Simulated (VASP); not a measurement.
# MnO (P6_3mc) in VASP: a series of runs

MnO is run at these levels: PBE, PBEsol, PBE+D3(BJ); tasks: single point.

Program: VASP 6.6.1. These are calculated values, not measurements. Logs are shortened: lines on timing, memory, paths and dates and some standing lists are left out, and cuts for length are marked.

**1. The cell of the first run**

It takes space group P6_3mc (No. 186, hexagonal). Conventional cell: a = 3.372 Å, b = 3.372 Å, c = 5.386 Å, α = 90.00°, β = 90.00°, γ = 120.00°. Mn (site symmetry 3m) has 4 O at 1.96 to 2.08 Å within 2.6 Å. O (site symmetry 3m) has 4 Mn at 1.96 to 2.08 Å within 2.6 Å.

**2. Single point, PBE**

Input file INCAR:

```
SYSTEM = MnO
  PREC = Accurate
  ENCUT = 520
  EDIFF = 1E-7
  ISMEAR = 0
  SIGMA = 0.1
  LREAL = .False.
  LASPH = .True.
  NELM = 80
  ALGO = Normal
  ISIF = 2
  LWAVE = .False.
  LCHARG = .False.
  GGA = PE
  NBANDS = 27
```

Input file KPOINTS:

```
regular mesh
0
Gamma
  6 6 4
  0 0 0
```

Input file POSCAR:

```
MnO
1.0
    3.3717009293      0.0000000000      0.0000000000
   -1.6858504646      2.9199786587      0.0000000000
    0.0000000000      0.0000000000      5.3855000000
Mn O
2 2
Direct
    0.3333333333      0.6666666667      0.0109600000
    0.6666666667      0.3333333333      0.5109600000
    0.3333333333      0.6666666667      0.3754700000
    0.6666666667      0.3333333333      0.8754700000
```

Potentials or basis: VASP PAW PBE potentials, release 64 (Mn_pv, O).

Command:

```bash
$ cat potpaw_PBE.64/Mn_pv/POTCAR potpaw_PBE.64/O/POTCAR > POTCAR
$ mpirun -np 1 vasp_std > vasp.out
```

OUTCAR:

```text
SYSTEM = MnO
   PREC = Accurate
   ENCUT = 520
   EDIFF = 1E-7
   ISMEAR = 0
   LREAL = .False.
   LASPH = .True.
   NELM = 80
   ISIF = 2
   GGA = PE

 ion  position               nearest neighbor table
   1  0.333  0.667  0.011-   3 1.96   4 2.08   4 2.08   4 2.08
   2  0.667  0.333  0.511-   4 1.96   3 2.08   3 2.08   3 2.08
   3  0.333  0.667  0.375-   1 1.96   2 2.08   2 2.08   2 2.08
   4  0.667  0.333  0.875-   2 1.96   1 2.08   1 2.08   1 2.08

  LATTYP: Found a hexagonal cell.
 ALAT       =     3.3717009293
 C/A-ratio  =     1.5972650342

  Lattice vectors:

 A1 = (   3.3717009293,   0.0000000000,   0.0000000000)
 A2 = (  -1.6858504646,   2.9199786587,   0.0000000000)
 A3 = (   0.0000000000,   0.0000000000,   5.3855000000)

Analysis of symmetry for initial positions (statically):
=====================================================================
 Subroutine PRICEL returns:
 Original cell was already a primitive cell.

 Routine SETGRP: Setting up the symmetry group for a
 hexagonal supercell.

 Subroutine GETGRP returns: Found 12 space group operations
 (whereof  6 operations were pure point group operations)
 out of a pool of 24 trial point group operations.

The static configuration has the point symmetry C_3v.
 The point group associated with its full space group is C_6v.

Analysis of symmetry for dynamics (positions and initial velocities):
=====================================================================
 Subroutine PRICEL returns:
 Original cell was already a primitive cell.

 Routine SETGRP: Setting up the symmetry group for a
 hexagonal supercell.

 Subroutine GETGRP returns: Found 12 space group operations
 (whereof  6 operations were pure point group operations)
 out of a pool of 24 trial point group operations.

The dynamic configuration has the point symmetry C_3v.
 The point group associated with its full space group is C_6v.

 Subroutine INISYM returns: Found 12 space group operations
 (whereof  6 operations are pure point group operations),
 and found     1 'primitive' translations

----------------------------------------------------------------------------------------

                                     Primitive cell

  volume of cell :      53.0218

  direct lattice vectors                    reciprocal lattice vectors
     3.371700929  0.000000000  0.000000000     0.296586210  0.171234128  0.000000000
    -1.685850465  2.919978659  0.000000000     0.000000000  0.342468256  0.000000000
     0.000000000  0.000000000  5.385500000     0.000000000  0.000000000  0.185683781

  length of vectors
     3.371700929  3.371700929  5.385500000     0.342468256  0.342468256  0.185683781

  position of ions in fractional coordinates (direct lattice)
     0.333333333  0.666666667  0.010960000
     0.666666667  0.333333333  0.510960000
     0.333333333  0.666666667  0.375470000
     0.666666667  0.333333333  0.875470000

  ion indices of the primitive-cell ions
   primitive index   ion index
                 1           1
                 2           2
                 3           3
                 4           4

----------------------------------------------------------------------------------------

 KPOINTS: regular mesh

Automatic generation of k-mesh.
 Grid dimensions read from file:
 generate k-points for:    6    6    4

 Generating k-lattice:

  Cartesian coordinates                     Fractional coordinates (reciprocal lattice)
     0.049431035  0.028539021  0.000000000     0.166666667 -0.000000000  0.000000000
     0.000000000  0.057078043  0.000000000     0.000000000  0.166666667  0.000000000
     0.000000000  0.000000000  0.046420945     0.000000000  0.000000000  0.250000000

  Length of vectors
     0.057078043  0.057078043  0.046420945

  Shift w.r.t. Gamma in fractional coordinates (k-lattice)
     0.000000000  0.000000000  0.000000000

 Subroutine IBZKPT returns following result:
 ===========================================

 Found     21 irreducible k-points:

 Following reciprocal coordinates:
            Coordinates               Weight
  0.000000  0.000000  0.000000      1.000000
  0.166667 -0.000000  0.000000      6.000000
  0.333333  0.000000  0.000000      6.000000
  0.500000  0.000000  0.000000      3.000000
  0.166667  0.166667  0.000000      6.000000
  0.333333  0.166667  0.000000     12.000000
[... 13 lines left out ...]
  0.333333  0.166667  0.500000     12.000000
  0.333333  0.333333  0.500000      2.000000
   k-points           NKPTS =     21   k-points in BZ     NKDIM =     21   number of bands    NBANDS=     27
   number of dos      NEDOS =    301   number of ions     NIONS =      4
   total plane-waves  NPLWV =  31360
   dimension x,y,z NGX =    28 NGY =   28 NGZ =   40
   dimension x,y,z NGXF=    56 NGYF=   56 NGZF=   80
   ions per type =               2   2
   NGX,Y,Z   is equivalent  to a cutoff of  13.81, 13.81, 12.35 a.u.
   NGXF,Y,Z  is equivalent  to a cutoff of  27.61, 27.61, 24.70 a.u.
 SYSTEM =  MnO
   PREC   = accura    normal or accurate (medium, high low for compatibility)
   ISTART =      0    job   : 0-new  1-cont  2-samecut
   ICHARG =      2    charge: 1-file 2-atom 10-const
   ISPIN  =      1    spin polarized calculation?
   LNONCOLLINEAR =      F non collinear calculations
   LSORBIT =      F    spin-orbit coupling
   LASPH  =      T    aspherical Exc in radial PAW
   ENCUT  =  520.0 eV  38.22 Ry    6.18 a.u.   6.27  6.27 10.01*2*pi/ulx,y,z
   NELM   =     80;   NELMIN=  2; NELMDL= -5     # of ELM steps
   EDIFF  = 0.1E-06   stopping-criterion for ELM
   LREAL  =      F    real-space projection
   EDIFFG = 0.1E-05   stopping-criterion for IOM
   NSW    =      0    number of steps for IOM
   IBRION =     -1    ionic relax: 0-MD 1-quasi-New 2-CG
   NFREE  =      0    steps in history (QN), initial steepest desc. (CG)
   ISIF   =      2    stress and relaxation
   ISYM   =      2    0-nonsym 1-usesym 2-fastsym
   POTIM  = 0.5000    time-step for ionic-motion
   TEBEG  =    0.0;   TEEND  =   0.0 temperature during run
   PSTRESS=    0.0 pullay stress
   NELECT =      38.0000    total number of electrons
   NUPDOWN=      -1.0000    fix difference up-down
   EMIN   =  10.00;   EMAX   =-10.00  energy-range for DOS
   EFERMI =   0.00;   METHOD = LEGACY
   ISMEAR =     0;   SIGMA  =   0.10  broadening in eV -4-tet -1-fermi 0-gaus
   EFERMI_NEDOS =   21; number of points for ismear=-14 and -15
   IALGO  =     38    algorithm
   IMIX   =      4    mixing-type and parameters
     AMIX     =   0.40;   BMIX     =  1.00
     AMIX_MAG =   1.60;   BMIX_MAG =  1.00
  volume/ion in A,a.u.               =      13.26        89.45
  Fermi-wavevector in a.u.,A,eV,Ry     =   1.465045  2.768535 29.202978  2.146358
  Thomas-Fermi vector in A             =   2.580949
   LORBIT       =      0    0 simple, 1 ext, 2 COOP (PROOUT), +10 PAW based schemes
   GGA     = PE    functional components
   LHFCALC =     F    Hartree Fock is set to
   AEXX    =    0.0000 exact exchange contribution
   IVDW    =     0    specifies the selected vdW correction
   LEPSILON=     F    determine dielectric tensor
   LRPA    =     F    only Hartree local field effects (RPA)
 non-spin polarized calculation
 Gauss-broadening in eV      SIGMA  =   0.10
  energy-cutoff  :      520.00
  volume of cell :       53.02
 maximum number of plane-waves:      1448
 NGX is ok and might be reduce to    28
   NGX = 13   NGY = 13   NGZ = 21

 number of electron      37.9999997 magnetization

 Free energy of the ion-electron system (eV)
  ---------------------------------------------------
  ext. energy  EPLUGINS =         0.00000000
  ---------------------------------------------------
  free energy    TOTEN  =       -29.47279934 eV

  energy without entropy =      -29.43171738  energy(sigma->0) =      -29.45225836

 E-fermi :   5.1030     XC(G=0): -10.7775

 val. band max:        5.0929146613   @ k =   0.3333   0.1667   0.2500
 cond. band min:       5.1053674823   @ k =   0.3333   0.0000   0.0000
 fundamental gap:      0.0124528210
 Fermi energy:         5.1029809108

 k-point     1 :       0.0000    0.0000    0.0000
  band No.  band energies     occupation
      1     -43.0769      2.00000
      2     -43.0354      2.00000
      3     -42.8826      2.00000
      4     -42.8826      2.00000
      5     -42.8761      2.00000
      6     -42.8761      2.00000
[... 19 lines left out ...]
     26      10.0760      0.00000
     27      11.7344      0.00000

 k-point     2 :       0.1667   -0.0000    0.0000
  band No.  band energies     occupation
      1     -43.0738      2.00000
      2     -43.0371      2.00000
      3     -42.8888      2.00000
      4     -42.8846      2.00000
      5     -42.8826      2.00000
      6     -42.8772      2.00000
[... 19 lines left out ...]
     26      11.0008      0.00000
     27      11.9019      0.00000

 k-point     3 :       0.3333    0.0000    0.0000
  band No.  band energies     occupation
      1     -43.0659      2.00000
      2     -43.0419      2.00000
      3     -42.9012      2.00000
      4     -42.8957      2.00000
      5     -42.8883      2.00000
      6     -42.8796      2.00000
[... 19 lines left out ...]
     26      12.1864      0.00000
     27      12.6708      0.00000

 k-point     4 :       0.5000    0.0000    0.0000
  band No.  band energies     occupation
      1     -43.0601      2.00000
      2     -43.0463      2.00000
      3     -42.9074      2.00000
      4     -42.9022      2.00000
      5     -42.8901      2.00000
      6     -42.8807      2.00000
[... 19 lines left out ...]
     26      10.4762      0.00000
     27      12.3693      0.00000
[... 426 lines left out ...]
      4     -42.8936      2.00000
      5     -42.8843      2.00000
      6     -42.8843      2.00000
[... 19 lines left out ...]
     26       8.9769      0.00000
     27      14.2161      0.00000

 k-point    20 :       0.3333    0.1667    0.5000
  band No.  band energies     occupation
      1     -43.0541      2.00000
      2     -43.0541      2.00000
      3     -42.9009      2.00000
      4     -42.9009      2.00000
      5     -42.8885      2.00000
      6     -42.8885      2.00000
[... 19 lines left out ...]
     26      10.4782      0.00000
     27      12.8283      0.00000

 k-point    21 :       0.3333    0.3333    0.5000
  band No.  band energies     occupation
      1     -43.0538      2.00000
      2     -43.0538      2.00000
      3     -42.8985      2.00000
      4     -42.8985      2.00000
      5     -42.8948      2.00000
      6     -42.8948      2.00000
[... 19 lines left out ...]
     26      11.8142      0.00000
     27      12.4923      0.00000

------------------------ aborting loop because EDIFF is reached ----------------------------------------

  FORCE on cell =-STRESS in cart. coord.  units (eV):
  Direction    XX          YY          ZZ          XY          YZ          ZX
  --------------------------------------------------------------------------------------
  -------------------------------------------------------------------------------------
  Total      -10.3824999    -10.3824999     -7.9937694     -0.0000000      0.0000000      0.0000000
  in kB     -313.7312396   -313.7312396   -241.5502235     -0.0000000      0.0000000      0.0000000
  external PRESSURE =    -289.6709009 kB  Pullay stress =       0.0000000 kB

 VOLUME and BASIS-vectors are now :
 -----------------------------------------------------------------------------
  energy-cutoff  :      520.00
  volume of cell :       53.02
      direct lattice vectors                 reciprocal lattice vectors
     3.371700929  0.000000000  0.000000000     0.296586210  0.171234128  0.000000000
    -1.685850465  2.919978659  0.000000000     0.000000000  0.342468256  0.000000000
     0.000000000  0.000000000  5.385500000     0.000000000  0.000000000  0.185683781

 POSITION                                       TOTAL-FORCE (eV/Angst)
 -----------------------------------------------------------------------------------
     -0.00000      1.94665      0.05903        -0.000000      0.000000     -0.376248
      1.68585      0.97333      2.75178         0.000000     -0.000000     -0.376248
     -0.00000      1.94665      2.02209         0.000000     -0.000000      0.376248
      1.68585      0.97333      4.71484        -0.000000      0.000000      0.376248
 -----------------------------------------------------------------------------------
    total drift:                               -0.000000     -0.000000      0.000667

  FREE ENERGIE OF THE ION-ELECTRON SYSTEM (eV)
  ---------------------------------------------------
  free  energy   TOTEN  =       -29.4727993356 eV

  energy  without entropy=      -29.4317173830  energy(sigma->0) =      -29.45225836
```

It took 61 s on 1 thread of AMD EPYC 7R13, shared host; peak memory 0.18 GiB.

What came out:

```
Free energy            : -29.4728 eV
Pressure               : -29.0 GPa
Largest force          : 0.376 eV/Å
Band gap on the k mesh : zero (band 19 reaches 5.59 eV, above the bottom of band 20 at 4.91 eV)
```

Forces on the atoms (eV/Å):
```
Mn   0.000  0.000 -0.376
Mn   0.000  0.000 -0.376
O    0.000  0.000  0.376
O    0.000  0.000  0.376
```

Levels at points of the mesh, in eV from the Fermi level:
| k point | band 15 | band 16 | band 17 | band 18 | band 19 | band 20 | band 21 | band 22 | band 23 | band 24 |
| --- | --- | --- | --- | --- | --- | --- | --- | --- | --- | --- |
| (0.00, 0.00, 0.00) | -0.76 | -0.76 | -0.53 | -0.31 | -0.19 | -0.19 | 0.87 | 0.87 | 1.69 | 1.75 |
| (0.50, 0.00, 0.00) | -1.07 | -0.95 | -0.27 | -0.24 | -0.20 | -0.03 | 0.25 | 0.41 | 1.10 | 1.12 |
| (0.00, 0.00, 0.50) | -0.40 | -0.40 | -0.40 | -0.40 | 0.38 | 0.38 | 1.25 | 1.25 | 1.25 | 1.25 |
| (0.50, 0.00, 0.50) | -0.55 | -0.55 | -0.17 | -0.17 | -0.15 | -0.15 | 0.68 | 0.68 | 0.74 | 0.74 |

Caveat: the run has no spin polarisation; semilocal functionals often make such compounds metallic where correlation or magnetic order opens a gap, which also shifts bond lengths. Spin polarisation is off, so any magnetic state and its effect on volume and gap are missing.

**3. Single point, PBEsol, collinear spin, ferromagnetic start**

Input file INCAR:

```
ALGO = Normal
EDIFF = 1E-6
ENCUT = 520
GGA = PS
ISIF = 2
ISMEAR = 0
ISPIN = 2
ISYM = 0
LASPH = T
LCHARG = T
LELF = T
LMAXMIX = 4
LORBIT = 11
LREAL = F
LVHAR = T
LWAVE = F
MAGMOM = 4.22 4.22 0.25 0.25
NBANDS = 31
NELM = 150
PREC = Accurate
SIGMA = 0.1
```

Input file KPOINTS:

```
k-points
0
Gamma
  3 1 3
```

POSCAR is that of step 2.

Potentials or basis: VASP PAW PBE potentials, release 64 (Mn_pv, O).

Command:

```bash
$ cat potpaw_PBE.64/Mn_pv/POTCAR potpaw_PBE.64/O/POTCAR > POTCAR
$ mpirun -np 1 vasp_std > vasp.out
```

Wall time 57 s (1 thread of AMD EPYC 7R13, shared host); peak memory 0.19 GiB.

The run converged. Its results:

```yaml
Free_energy: -33.1987 eV
Pressure: 0.3 GPa
Largest_force: 0.302 eV/Å
Net_moment: 9.57 μB per cell
Site_moments: Mn +4.21; O +0.23 μB
Valence_electrons_inside_the_program's_atomic_spheres: Mn 11.43; O 4.99
```

Forces on the atoms (eV/Å):
```
Mn  -0.081 -0.047 -0.287
Mn   0.081  0.047 -0.287
O   -0.014 -0.008  0.287
O    0.014  0.008  0.287
```

Stress tensor (GPa, compression positive):
```
-1.39 -0.89  0.00
-0.89 -0.36  0.00
 0.00  0.00  2.62
```

Levels at points of the mesh, in eV from the Fermi level:
Spin up:
| k point | band 22 | band 23 | band 24 | band 25 | band 26 | band 27 |
| --- | --- | --- | --- | --- | --- | --- |
| (0.00, 0.00, 0.00) | -0.93 | 0.10 | 0.14 | 0.15 | 3.76 | 5.66 |
Spin down:
| k point | band 11 | band 12 | band 13 | band 14 | band 15 | band 16 | band 17 | band 18 |
| --- | --- | --- | --- | --- | --- | --- | --- | --- |
| (0.00, 0.00, 0.00) | -4.89 | -4.75 | -4.67 | -4.53 | -0.17 | 0.89 | 0.90 | 0.93 |

Caveat: the k points lie up to 2.15 Å⁻¹ apart; the PAW data sets were made with another functional, which shifts forces and pressure a little; semilocal functionals often make such compounds metallic where correlation or magnetic order opens a gap, which also shifts bond lengths; only a ferromagnetic start was run, and an antiferromagnetic order may lie lower in energy. With open d or f shells a metallic result of PBEsol can be an artefact of self-interaction; +U or a hybrid may open a gap.

(Continued in part 2 of 2.)
